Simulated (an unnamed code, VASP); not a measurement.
Cd2S in VASP and in the unnamed code

File INCAR:

```
SYSTEM = Cd2S
ALGO = Normal
EDIFF = 1E-6
EDIFFG = -0.025
ENCUT = 600
GGA = PE
IBRION = 2
ISIF = 3
ISMEAR = 0
LASPH = .TRUE.
LCHARG = .FALSE.
LREAL = .FALSE.
LWAVE = .FALSE.
NELM = 80
NSW = 80
PREC = Accurate
SIGMA = 0.2
```

Contents of KPOINTS:

```
k-points
0
G
  6 4 4
  0 0 0
```

POSCAR

```
Cd2S
1.0
   -1.9502117720      3.3100568553     -0.0480886845
    0.0494019445     -0.0505410655      5.3363441491
    5.7031861979      3.2249270673      0.0213036366
Cd S
4 2
Direct
    0.9774179816      0.7101935341      0.3223859043
    0.4752769877      0.6950577316      0.8483356514
    0.4809667968      0.2975832673      0.1730852295
    1.0627985783      0.2674698595      0.6373436250
    0.5066739655      0.0156624651      0.5015702195
    0.9968656902      0.0140331423      0.0172793703
```

Input for the unnamed code:

```yaml
crystal:
  lattice:
    - [-1.950211772, 3.3100568553, -0.0480886845]
    - [0.0494019445, -0.0505410655, 5.3363441491]
    - [5.7031861979, 3.2249270673, 0.0213036366]
  atoms:
    - { symbol: Cd, position: [0.9774179816, 0.7101935341, 0.3223859043] }
    - { symbol: Cd, position: [0.4752769877, 0.6950577316, 0.8483356514] }
    - { symbol: Cd, position: [0.4809667968, 0.2975832673, 0.1730852295] }
    - { symbol: Cd, position: [1.0627985783, 0.2674698595, 0.637343625] }
    - { symbol: S, position: [0.5066739655, 0.0156624651, 0.5015702195] }
    - { symbol: S, position: [0.9968656902, 0.0140331423, 0.0172793703] }
basis:
  ecutwfc: 420
kpoints:
  mp_grid: { grid: [6, 4, 4] }
hamiltonian:
  xc: pbe
scf:
  occupations: { method: gaussian, width: 0.2 }
  lower_state_search: "off"
output:
  forces: true
  stress: true
  eigenvalues: true
relax:
  adjacent_minimum: "off"
  f_tol: 0.025
  max_steps: 60
  cell: { stress_tol: 0.25 }
```

Change from the starting cell: cell x2, atoms moved at random (sigma 0.15 Å) and cell strained at random (1.5 %), then relaxed without symmetry.

Alike in both runs: task relaxation of cell and atoms; functional PBE; k mesh 6 × 4 × 4; occupations gaussian, width 0.2 eV; no spin polarisation.

```csv
,VASP,unnamed code
version,VASP 6.6.1,unnamed code
potentials or method,"VASP PAW PBE potentials, release 64 (Cd, S)","scalar-relativistic, plane waves, PAW"
plane-wave cutoff (eV),600,420
valence electrons in the cell,60,92
```

```tsv
	VASP	unnamed code	unnamed code less VASP
gap on the k mesh at the Fermi level, each at its own relaxed structure (eV)	none	none	-
relaxed volume (Å³/atom)	22.67	22.55	-0.123
relaxed length of the cell vector where the two differ most in proportion (Å)	3.842	3.824	-0.0176
```

A gap of «none» marks a metal or a gap that the smearing closes. VASP's potentials hold 60 valence electrons a cell and the unnamed code's 92, so a difference there can come from the potentials and not from the codes.

Cost of the runs:

|  | VASP | unnamed code |
| --- | --- | --- |
| wall time | not given | 100 s |
| run on | 1 core | 1 thread |
| processor | Intel Xeon Platinum 8259CL (Skylake/Cascade Lake) | Intel Xeon 6975P-C (Granite Rapids) |
| launch command | `mpirun -np 1 vasp_std > vasp.out` | `dft run input.yaml --threads 1 --pin off --max-ram 2560MiB --backend cpu --events-out ev --progress --plain --runs-dir out` |

Each time is that of a single run on a host shared with other jobs, which can slow it. The unnamed code's time covers its whole relaxation, of 6 steps. The unnamed code was a development build.
